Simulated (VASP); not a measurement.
# BP (F-43m) in VASP: further runs

Aim: see how the results for BP move with the level of theory and the settings. Levels: PBE, HSE06. Tasks: single point.

All numbers are computed with VASP 6.6.1; they aren't measurements. Logs are shortened: lines on timing, memory, paths and dates and some standing lists are left out, and cuts for length are marked.

## 1. The cell of the first run

Symmetry: F-43m, No. 216, cubic system. The conventional cell has a = 4.538 Å, b = 4.538 Å, c = 4.538 Å, α = 90.00°, β = 90.00°, γ = 90.00°. Within 2.6 Å of B (site symmetry -43m) lie 4 P at 1.97 Å. P (site symmetry -43m) has 4 B at 1.97 Å within 2.6 Å.

## 2. Single point, PBE

File INCAR:

```
SYSTEM = BP
PREC     = Accurate       ! precision mode
ENCUT    = 500            ! plane-wave cutoff, eV
EDIFF    = 1E-6           ! SCF threshold, eV
ISMEAR   = -1             ! smearing method
SIGMA    = 0.05           ! smearing width, eV
LREAL    = .FALSE.        ! projectors in reciprocal space
LASPH    = .TRUE.         ! aspherical terms in the spheres
NELM     = 120            ! most SCF steps
ALGO     = Normal         ! electronic algorithm
ISIF     = 2              ! what is computed and relaxed
LWAVE    = .FALSE.        ! write WAVECAR
LCHARG   = .TRUE.         ! write CHGCAR
GGA      = PE             ! functional
LELF     = .TRUE.         ! ELF
LVHAR    = .TRUE.       
NBANDS   = 11             ! bands
GGA_COMPAT= .FALSE.
```

File KPOINTS:

```
Automatic mesh
0
G
  6 6 6
  0 0 0
```

File POSCAR:

```
BP
1.0
    3.2088510000      0.0000000000      0.0000000000
    1.6044255000      2.7789464830      0.0000000000
    1.6044255000      0.9263154943      2.6200158702
B P
1 1
Direct
    0.0000000000      0.0000000000      0.0000000000
    0.2500000000      0.2500000000      0.2500000000
```

Potentials or basis: VASP PAW PBE potentials, release 64 (B, P).

The run is started by

```console
$ cat potpaw_PBE.64/B/POTCAR potpaw_PBE.64/P/POTCAR > POTCAR
$ mpirun -np 1 vasp_std > vasp.out
```

OUTCAR:

```text
SYSTEM = BP
   PREC = Accurate
   ENCUT = 500
   EDIFF = 1E-6
   ISMEAR = -1
   LREAL = .FALSE.
   LASPH = .TRUE.
   NELM = 120
   ISIF = 2
   GGA = PE

 ion  position               nearest neighbor table
   1  0.000  0.000  0.000-   2 1.97   2 1.97   2 1.97   2 1.97
   2  0.250  0.250  0.250-   1 1.97   1 1.97   1 1.97   1 1.97

  LATTYP: Found a face centered cubic cell.
 ALAT       =     4.5380006039

  Lattice vectors:

 A1 = (   3.2088510000,   0.0000000000,   0.0000000000)
 A2 = (   1.6044255000,   2.7789464830,   0.0000000000)
 A3 = (   1.6044255000,   0.9263154943,   2.6200158702)

Analysis of symmetry for initial positions (statically):
=====================================================================
 Subroutine PRICEL returns:
 Original cell was already a primitive cell.

 Routine SETGRP: Setting up the symmetry group for a
 face centered cubic supercell.

 Subroutine GETGRP returns: Found 24 space group operations
 (whereof 24 operations were pure point group operations)
 out of a pool of 48 trial point group operations.

The static configuration has the point symmetry T_d .

Analysis of symmetry for dynamics (positions and initial velocities):
=====================================================================
 Subroutine PRICEL returns:
 Original cell was already a primitive cell.

 Routine SETGRP: Setting up the symmetry group for a
 face centered cubic supercell.

 Subroutine GETGRP returns: Found 24 space group operations
 (whereof 24 operations were pure point group operations)
 out of a pool of 48 trial point group operations.

The dynamic configuration has the point symmetry T_d .

 Subroutine INISYM returns: Found 24 space group operations
 (whereof 24 operations are pure point group operations),
 and found     1 'primitive' translations

----------------------------------------------------------------------------------------

                                     Primitive cell

  volume of cell :      23.3633

  direct lattice vectors                    reciprocal lattice vectors
     3.208851000  0.000000000  0.000000000     0.311638029 -0.179924300 -0.127225692
     1.604425500  2.778946483  0.000000000     0.000000000  0.359848600 -0.127225692
     1.604425500  0.926315494  2.620015870     0.000000000  0.000000000  0.381677077

  length of vectors
     3.208851000  3.208851000  3.208851000     0.381677077  0.381677077  0.381677077

[... 77 lines left out ...]
   ISIF   =      2    stress and relaxation
   ISYM   =      2    0-nonsym 1-usesym 2-fastsym
   POTIM  = 0.5000    time-step for ionic-motion
   TEBEG  =    0.0;   TEEND  =   0.0 temperature during run
   PSTRESS=    0.0 pullay stress
   NELECT =       8.0000    total number of electrons
   NUPDOWN=      -1.0000    fix difference up-down
   EMIN   =  10.00;   EMAX   =-10.00  energy-range for DOS
   EFERMI =   0.00;   METHOD = LEGACY
   ISMEAR =    -1;   SIGMA  =   0.05  broadening in eV -4-tet -1-fermi 0-gaus
   EFERMI_NEDOS =   21; number of points for ismear=-14 and -15
   IALGO  =     38    algorithm
   IMIX   =      4    mixing-type and parameters
     AMIX     =   0.40;   BMIX     =  1.00
     AMIX_MAG =   1.60;   BMIX_MAG =  1.00
  volume/ion in A,a.u.               =      11.68        78.83
  Fermi-wavevector in a.u.,A,eV,Ry     =   1.145320  2.164341 17.847558  1.311758
  Thomas-Fermi vector in A             =   2.282009
   LORBIT       =      0    0 simple, 1 ext, 2 COOP (PROOUT), +10 PAW based schemes
   GGA     = PE    functional components
   LHFCALC =     F    Hartree Fock is set to
   AEXX    =    0.0000 exact exchange contribution
   IVDW    =     0    specifies the selected vdW correction
   LEPSILON=     F    determine dielectric tensor
   LRPA    =     F    only Hartree local field effects (RPA)
 non-spin polarized calculation
  energy-cutoff  :      500.00
  volume of cell :       23.36
 maximum number of plane-waves:       609
   NGX = 11   NGY = 11   NGZ = 11

 number of electron       8.0000000 magnetization

 Free energy of the ion-electron system (eV)
  ---------------------------------------------------
  ext. energy  EPLUGINS =         0.00000000
  ---------------------------------------------------
  free energy    TOTEN  =       -12.91303285 eV

  energy without entropy =      -12.91303276  energy(sigma->0) =      -12.91303280

 E-fermi :   8.0898     XC(G=0): -10.9043

 val. band max:        7.4390229666   @ k =   0.0000   0.0000   0.0000
 cond. band min:       8.7680894019   @ k =   0.5000   0.5000   0.0000
 fundamental gap:      1.3290664353
 Fermi energy:         8.0897975833

 k-point     1 :       0.0000    0.0000    0.0000
  band No.  band energies     occupation
      1      -8.0235      2.00000
      2       7.4390      2.00000
      3       7.4390      2.00000
      4       7.4390      2.00000
      5      10.8370      0.00000
      6      10.8370      0.00000
      7      10.8370      0.00000
      8      14.8135      0.00000
      9      18.9502      0.00000
     10      19.5638      0.00000
     11      19.5638      0.00000
[... 197 lines left out ...]
 k-point    16 :      -0.3333    0.5000    0.1667
  band No.  band energies     occupation
      1      -2.9693      2.00000
      2      -0.7858      2.00000
      3       2.1367      2.00000
      4       2.2605      2.00000
      5      11.2698      0.00000
      6      11.8872      0.00000
      7      16.5645      0.00000
      8      17.2185      0.00000
      9      20.3812      0.00000
     10      23.6355      0.00000
     11      23.9146      0.00000

------------------------ aborting loop because EDIFF is reached ----------------------------------------

  FORCE on cell =-STRESS in cart. coord.  units (eV):
  Direction    XX          YY          ZZ          XY          YZ          ZX
  --------------------------------------------------------------------------------------
  -------------------------------------------------------------------------------------
  Total        0.1511598      0.1511598      0.1511598     -0.0000000     -0.0000000     -0.0000000
  in kB       10.3660510     10.3660510     10.3660510     -0.0000000     -0.0000000     -0.0000000
  external PRESSURE =      10.3660510 kB  Pullay stress =       0.0000000 kB

 VOLUME and BASIS-vectors are now :
 -----------------------------------------------------------------------------
  energy-cutoff  :      500.00
  volume of cell :       23.36
      direct lattice vectors                 reciprocal lattice vectors
     3.208851000  0.000000000  0.000000000     0.311638029 -0.179924300 -0.127225692
     1.604425500  2.778946483  0.000000000     0.000000000  0.359848600 -0.127225692
     1.604425500  0.926315494  2.620015870     0.000000000  0.000000000  0.381677077

 POSITION                                       TOTAL-FORCE (eV/Angst)
 -----------------------------------------------------------------------------------
      0.00000      0.00000      0.00000        -0.000000     -0.000000      0.000000
      1.60443      0.92632      0.65500         0.000000      0.000000     -0.000000
 -----------------------------------------------------------------------------------
    total drift:                                0.000000      0.000000      0.000000

  FREE ENERGIE OF THE ION-ELECTRON SYSTEM (eV)
  ---------------------------------------------------
  free  energy   TOTEN  =       -12.9130328476 eV

  energy  without entropy=      -12.9130327579  energy(sigma->0) =      -12.91303280
```

OSZICAR:

```text
N       E                     dE             d eps       ncg     rms          rms(c)
DAV:   1     0.100576398462E+02    0.10058E+02   -0.39926E+03   352   0.641E+02
DAV:   2    -0.129919651373E+02   -0.23050E+02   -0.22038E+02   484   0.109E+02
DAV:   3    -0.136235748149E+02   -0.63161E+00   -0.62962E+00   458   0.156E+01
DAV:   4    -0.136259257358E+02   -0.23509E-02   -0.23508E-02   388   0.111E+00
DAV:   5    -0.136259377669E+02   -0.12031E-04   -0.12031E-04   443   0.808E-02    0.721E+00
DAV:   6    -0.130123112454E+02    0.61363E+00   -0.13965E+00   394   0.511E+00    0.388E+00
DAV:   7    -0.129203961145E+02    0.91915E-01   -0.23281E-01   436   0.240E+00    0.134E+00
DAV:   8    -0.129124842082E+02    0.79119E-02   -0.26995E-02   408   0.938E-01    0.193E-01
DAV:   9    -0.129128172264E+02   -0.33302E-03   -0.71397E-04   400   0.180E-01    0.125E-01
DAV:  10    -0.129130207185E+02   -0.20349E-03   -0.24807E-04   404   0.993E-02    0.277E-02
DAV:  11    -0.129130319605E+02   -0.11242E-04   -0.12787E-05   429   0.231E-02    0.340E-02
DAV:  12    -0.129130329877E+02   -0.10273E-05   -0.47820E-06   388   0.107E-02    0.160E-02
DAV:  13    -0.129130328476E+02    0.14018E-06   -0.13394E-07   209   0.238E-03
   1 F= -.12913033E+02 E0= -.12913033E+02  d E =-.896791E-07
```

Run time: 5.1 s. Hardware: 1 thread of Intel Xeon (Emerald Rapids), shared host; peak memory 0.13 GiB.

Results:

```
Free energy            : -12.9130 eV
Pressure               : 1.0 GPa
Band gap on the k mesh : 1.33 eV (least direct gap 3.40 eV)
```

A k mesh can miss the band edges.

## 3. Single point, HSE06

POSCAR is that of step 2.

File INCAR.step1:

```
ALGO = Normal
EDIFF = 1E-5
ENCUT = 420
GGA = PE
GGA_COMPAT = False
ISIF = 2
ISMEAR = -1
LASPH = True
LREAL = False
LWAVE = True
NBANDS = 11
NELM = 120
PREC = Accurate
SIGMA = 0.05
```

File INCAR.step2:

```
ALGO = Normal
EDIFF = 1E-6
ENCUT = 420
GGA = PE
GGA_COMPAT = False
HFSCREEN = 0.2079
ISIF = 2
ISMEAR = -1
ISTART = 1
LASPH = True
LCHARG = True
LELF = True
LHFCALC = True
LREAL = False
LVHAR = True
LWAVE = False
NBANDS = 11
NELM = 120
PREC = Accurate
PRECFOCK = Normal
SIGMA = 0.05
```

File KPOINTS:

```
k-points
0
Gamma
  6 6 6
```

Potentials or basis: VASP PAW PBE potentials, release 64 (B, P).

The run is started by

```console
$ cat potpaw_PBE.64/B/POTCAR potpaw_PBE.64/P/POTCAR > POTCAR
$ cp INCAR.step1 INCAR
$ mpirun -np 1 vasp_std > vasp.out
$ cp INCAR.step2 INCAR
$ mpirun -np 1 vasp_std > vasp.out
```

Run time: 7.2 min. Hardware: 1 thread of Intel Xeon (Emerald Rapids), shared host; peak memory 0.24 GiB.

Results (log left out):

* Free energy: -14.8231 eV
* Pressure: -2.0 GPa
* Band gap on the k mesh: 2.06 eV (least direct gap 4.34 eV)

Levels at points of the mesh, in eV from the valence-band top:
```tsv
k point	band 1	band 2	band 3	band 4	band 5	band 6	band 7	band 8
(0.00, 0.00, 0.00)	-17.09	0.00	0.00	0.00	4.34	4.34	4.34	8.69
(0.50, 0.00, 0.00)	-13.43	-10.00	-1.93	-1.93	4.74	5.72	5.72	11.36
(0.50, 0.50, 0.00)	-11.70	-9.57	-4.52	-4.52	2.06	2.41	13.83	13.83
```

Caveat: the PAW data sets were made with another functional, which shifts forces and pressure a little.
